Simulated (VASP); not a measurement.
Crystal: SrErAs3.

```
Sr Er As
1.0
     4.79285    0.00000    0.00000
    -2.39643    4.15073    0.00000
     0.00000    0.00000    6.40500
Sr Er As
1 1 3
Direct
  0.00000 0.00000 0.50000
  0.00000 0.00000 0.00000
  0.49586 0.00000 0.50000
  0.00000 0.49586 0.50000
  0.50414 0.50414 0.50000
```

The cell was generated, and may not be a known phase.

- Program: VASP 6.6.1
- Task: relaxation of cell and atoms
- Functional: PBE
- Potentials or basis: VASP PAW PBE potentials, release 64 (Sr_sv, Er_3, As), 4f in core
- Cutoff: 500 eV
- k mesh: 6 × 6 × 4
- Occupations: gaussian, width 0.1 eV
- Spin: no spin polarisation

At the start: pressure 39.1 GPa; volume 25.48 Å³/atom.

**Question.** How do energy, volume and symmetry change on relaxing?

**Answer.** Over 7 steps the energy falls by 1627.4 meV/atom and the volume is 37.08 Å³/atom (+45.5 %); space group P6/mmm (No. 191, to 0.1 Å) before and after.

The path:
```
step  energy change (eV)  largest force (eV/Å)  pressure (GPa)  volume (Å³)
   1              0.0000                0.5586           39.08       127.42
   2             -5.1443                0.0027           -4.86       266.27
   3             -8.1259                0.0169           -0.51       190.65
   4             -8.1275                0.0192           -0.24       189.27
   5             -8.1334                0.0137           -0.18       187.71
   6             -8.1364                0.0023           -0.03       184.45
   7             -8.1370                0.0056           -0.08       185.40
```

Final structure:
```
CELL_PARAMETERS angstrom
5.86625 0.00000 0.00000
-2.93313 5.08032 0.00000
0.00000 0.00000 6.22087
ATOMIC_POSITIONS crystal
Sr 0.00000 0.00000 0.50000
Er 0.00000 0.00000 0.00000
As 0.49985 0.00000 0.50000
As 0.00000 0.49985 0.50000
As 0.50015 0.50015 0.50000
```

Caveat: the volume moved by over 15 % at a fixed basis, so the end points are rough.

The PBE cell relaxation behind this (5 atoms in its input) took 3.2 min (wall time) on one MPI rank of Intel Xeon 6975P-C (Granite Rapids). Launch command: `mpirun -np 1 vasp_std > vasp.out`. The host was shared with other jobs, which can slow a run.
